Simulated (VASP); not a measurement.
Wanted: the native input for a VASP 6.6.1 run.

```
Task                   : single point
Functional             : PBE
Dispersion             : D3(BJ)
Potentials or basis    : VASP PAW PBE potentials, release 64 (Ga_d, Se)
Cutoff                 : 520 eV
k mesh                 : 12 × 12 × 12
Occupations            : gaussian, width 0.15 eV
Spin                   : no spin polarisation
Dipole correction      : no
Further INCAR settings : ALGO = Normal; EDIFF = 1e-07; NBANDS = 30
```

The structure of Ga3Se lies in POSCAR:

```
Ga3Se
1.0
    4.3884644704      0.0000000000      0.0000000000
    0.0000000000      4.3884644704      0.0000000000
    0.0000000000      0.0000000000      4.1939020062
Ga Se
3 1
Direct
    0.0000000000      0.5000000000      0.5000000000
    0.5000000000      0.0000000000      0.5000000000
    0.5000000000      0.5000000000      0.0000000000
    0.0000000000      0.0000000000      0.0000000000
```

This cell differs from its parent crystal: strain +0.015 along x and y, -0.030 along z.

These files were run (other wordings do the same):

INCAR

```
SYSTEM = Ga3Se
PREC = Accurate
ENCUT = 520
EDIFF = 1E-7
ISMEAR = 0
SIGMA = 0.15
LREAL = .False.
LASPH = .True.
NELM = 80
ALGO = Normal
ISIF = 2
LWAVE = .False.
LCHARG = .True.
GGA = PE
IVDW = 12
LELF = .True.
LVHAR = .True.
NBANDS = 30
```

KPOINTS

```
regular mesh
0
Gamma
  12 12 12
  0 0 0
```

Potentials or basis: VASP PAW PBE potentials, release 64 (Ga_d, Se).

Run with:

```bash
$ cat potpaw_PBE.64/Ga_d/POTCAR potpaw_PBE.64/Se/POTCAR > POTCAR
$ mpirun -np 1 vasp_std > vasp.out
```

It gave:

The pressure is 0.2 GPa, the band gap on the k mesh is zero (an odd number of electrons rules out a gap without spin polarisation) and the dispersion energy per atom is -0.316 eV.

Caveat: the cell differs from its parent crystal (strain +0.015 along x and y, -0.030 along z).

Run time: 10 min on 1 thread of Intel(R) Xeon(R) Platinum 8259CL CPU @ 2.50GHz (Skylake/Cascade Lake) (shared host), peak memory 0.49 GiB.
